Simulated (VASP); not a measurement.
W, 1 atom in the cell. It takes space group Fm-3m (No. 225, cubic). The conventional cell has a = 4.060 Å, b = 4.060 Å, c = 4.060 Å, α = 90.00°, β = 90.00°, γ = 90.00°. Within 3.8 Å of W (site symmetry m-3m) lie 12 W at 2.87 Å. This isn't the form of W at room conditions, which is bcc.

| Item | Value |
| --- | --- |
| Program | VASP 6.6.1 |
| Task | single point |
| Functional | PBEsol-based global hybrid with 25 % exact exchange |
| Potentials or basis | VASP PAW PBE potentials, release 64 (W_sv) |
| Cutoff | 520 eV |
| k mesh | 6 × 6 × 6 |
| Occupations | fermi-dirac, width 0.05 eV |
| Spin | no spin polarisation |
| Dipole correction | no |
| Grid for exact exchange (PRECFOCK) | Normal |
| Share of exact exchange | 0.25 |
| Further INCAR settings | ALGO = Normal; EDIFF = 1e-07; NBANDS = 13 |

Potentials or basis: VASP PAW PBE potentials, release 64 (W_sv).

The run is started by

```console
$ cat potpaw_PBE.64/W_sv/POTCAR > POTCAR
$ cp INCAR.step1 INCAR
$ mpirun -np 1 vasp_std > vasp.out
$ cp INCAR.step2 INCAR
$ mpirun -np 1 vasp_std > vasp.out
```

Hardware: 1 thread of Intel(R) Xeon(R) Platinum 8259CL CPU @ 2.50GHz (Skylake/Cascade Lake), on a shared host.

Q: How long does it take, and how much memory?

A: Run time: 38 min on 1 thread of Intel(R) Xeon(R) Platinum 8259CL CPU @ 2.50GHz (Skylake/Cascade Lake), on a shared host, peak memory 0.16 GiB. Counts: k points 16.
